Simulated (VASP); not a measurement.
Wanted: the native input for a VASP 6.6.1 run.

| Item | Value |
| --- | --- |
| Task | single point |
| Functional | r2SCAN |
| Potentials or basis | VASP PAW PBE potentials, release 64 (Ta_sv_GW, N) |
| Cutoff | 770 eV |
| k mesh | 16 × 16 × 16 |
| Occupations | gaussian, width 0.1 eV |
| Spin | no spin polarisation |
| Dipole correction | no |
| Further INCAR settings | ALGO = Normal; EDIFF = 1e-06; NBANDS = 16 |

The system is TaN.

```
CELL_PARAMETERS angstrom
0.00000 2.20039 2.20039
2.20039 0.00000 2.20039
2.20039 2.20039 0.00000
ATOMIC_POSITIONS crystal
Ta 0.50000 0.50000 0.50000
N 0.00000 0.00000 0.00000
```

The input as run:

POSCAR

```
TaN
1.0
    0.0000000000      2.2003940968      2.2003940968
    2.2003940968      0.0000000000      2.2003940968
    2.2003940968      2.2003940968      0.0000000000
Ta N
1 1
Direct
    0.5000000000      0.5000000000      0.5000000000
    0.0000000000      0.0000000000      0.0000000000
```

INCAR.step1

```
SYSTEM = TaN
PREC     = Accurate       ! precision mode
ENCUT    = 770            ! plane-wave cutoff, eV
ISMEAR   = 0              ! smearing method
SIGMA    = 0.1            ! smearing width, eV
LREAL    = .FALSE.        ! projectors in reciprocal space
LASPH    = .TRUE.         ! aspherical terms in the spheres
NELM     = 120            ! most SCF steps
NBANDS   = 16             ! bands
GGA      = PE             ! functional
ALGO     = Normal         ! electronic algorithm
EDIFF    = 1E-5           ! SCF threshold, eV
LWAVE    = .TRUE.         ! write WAVECAR
LCHARG   = .FALSE.        ! write CHGCAR
GGA_COMPAT= .FALSE.
```

INCAR.step2

```
SYSTEM = TaN
PREC     = Accurate       ! precision mode
ENCUT    = 770            ! plane-wave cutoff, eV
EDIFF    = 1E-6           ! SCF threshold, eV
ISMEAR   = 0              ! smearing method
SIGMA    = 0.1            ! smearing width, eV
LREAL    = .FALSE.        ! projectors in reciprocal space
LASPH    = .TRUE.         ! aspherical terms in the spheres
NELM     = 120            ! most SCF steps
ALGO     = Normal         ! electronic algorithm
ISIF     = 2              ! what is computed and relaxed
LWAVE    = .FALSE.        ! write WAVECAR
LCHARG   = .FALSE.        ! write CHGCAR
METAGGA  = R2SCAN         ! meta-GGA
LMIXTAU  = .TRUE.       
NBANDS   = 16             ! bands
ISTART   = 1            
GGA_COMPAT= .FALSE.
```

KPOINTS

```
Automatic mesh
0
G
  16 16 16
  0 0 0
```

Potentials or basis: VASP PAW PBE potentials, release 64 (Ta_sv_GW, N).

Launch:

```bash
$ cat potpaw_PBE.64/Ta_sv_GW/POTCAR potpaw_PBE.64/N/POTCAR > POTCAR
$ cp INCAR.step1 INCAR
$ mpirun -np 1 vasp_std > vasp.out
$ cp INCAR.step2 INCAR
$ mpirun -np 1 vasp_std > vasp.out
```

Results of the run:

| Property | Result |
| --- | --- |
| Pressure | -1.0 GPa |
| Band gap on the k mesh | zero (bands 9 and 10 overlap by 4.08 eV) |

Caveat: the PAW data sets were made with another functional, which shifts forces and pressure a little; spin-orbit coupling is left out, which moves the levels of the heavy elements.

It took 3.1 min on 1 thread of Intel(R) Xeon(R) Platinum 8488C (Sapphire Rapids) (shared host), peak memory 0.25 GiB.
